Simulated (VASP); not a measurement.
Input of a VASP 6.6.1 run:

The input INCAR:

```
SYSTEM = InSbO
ALGO = Normal
EDIFF = 1E-6
EDIFFG = -0.01
ENCUT = 600
GGA = PE
IBRION = 2
ISIF = 3
ISMEAR = 0
LASPH = .TRUE.
LCHARG = .FALSE.
LREAL = .FALSE.
LWAVE = .FALSE.
NELM = 80
NSW = 100
PREC = Accurate
SIGMA = 0.1
```

Contents of KPOINTS:

```
k-points
0
G
  12 12 10
  0 0 0
```

Contents of POSCAR:

```
InSbO
1.0
    3.8857908799      0.0000000000      0.0000000000
   -1.9428954400      3.3651936158      0.0000000000
    0.0000000000      0.0000000000      5.3398177490
In Sb O
1 1 1
Direct
    0.0000000000      0.0000000000      0.0000000000
    0.3333333333      0.6666666667      0.5000000000
    0.6666666667      0.3333333333      0.5000000000
```

Potentials or basis: VASP PAW PBE potentials, release 64 (In_d, Sb, O).

Launch:

```sh
$ cat potpaw_PBE.64/In_d/POTCAR potpaw_PBE.64/Sb/POTCAR potpaw_PBE.64/O/POTCAR > POTCAR
$ mpirun -np 1 vasp_std > vasp.out
```

Task: Predict the relaxed cell.

Result: a = 3.863 Å, b = 3.863 Å, c = 5.411 Å, α = 90.00°, β = 90.00°, γ = 120.00°.

Task: What does it give for the space group after relaxing (to 0.1 Å)?

Result: P-6m2 (No. 187).

Task: What does it give for the band gap on the k mesh?

Result: Zero (bands 12 and 13 overlap by 2.90 eV).

Task: Estimate the relaxed volume.

Result: 23.31 Å³/atom.

Step by step:
| step | energy change (eV) | largest force (eV/Å) | pressure (GPa) | volume (Å³) |
| --- | --- | --- | --- | --- |
| 1 | 0.0000 | 0.0000 | -0.37 | 69.83 |
| 2 | -0.0006 | 0.0000 | 0.14 | 69.28 |
| 3 | -0.0006 | 0.0000 | 0.03 | 69.39 |
| 4 | -0.0006 | 0.0000 | 0.04 | 69.40 |
| 5 | -0.0005 | 0.0000 | -0.18 | 69.61 |
| 6 | -0.0006 | 0.0000 | -0.03 | 69.41 |
| 7 | -0.0007 | 0.0000 | 0.01 | 69.42 |
| 8 | -0.0007 | 0.0000 | 0.05 | 69.47 |
| 9 | -0.0008 | 0.0000 | 0.09 | 69.55 |
| 10 | -0.0009 | 0.0000 | 0.12 | 69.72 |
| 11 | -0.0009 | 0.0000 | 0.09 | 69.78 |
| 12 | -0.0010 | 0.0000 | 0.00 | 69.94 |

Caveat: spin-orbit coupling is left out, which moves the levels of the heavy elements.

Cost: the PBE cell relaxation behind this (3 atoms in its input) needed 5.8 min of wall time on one MPI rank of Intel Xeon 6975P-C (Granite Rapids). The host was shared with other jobs.
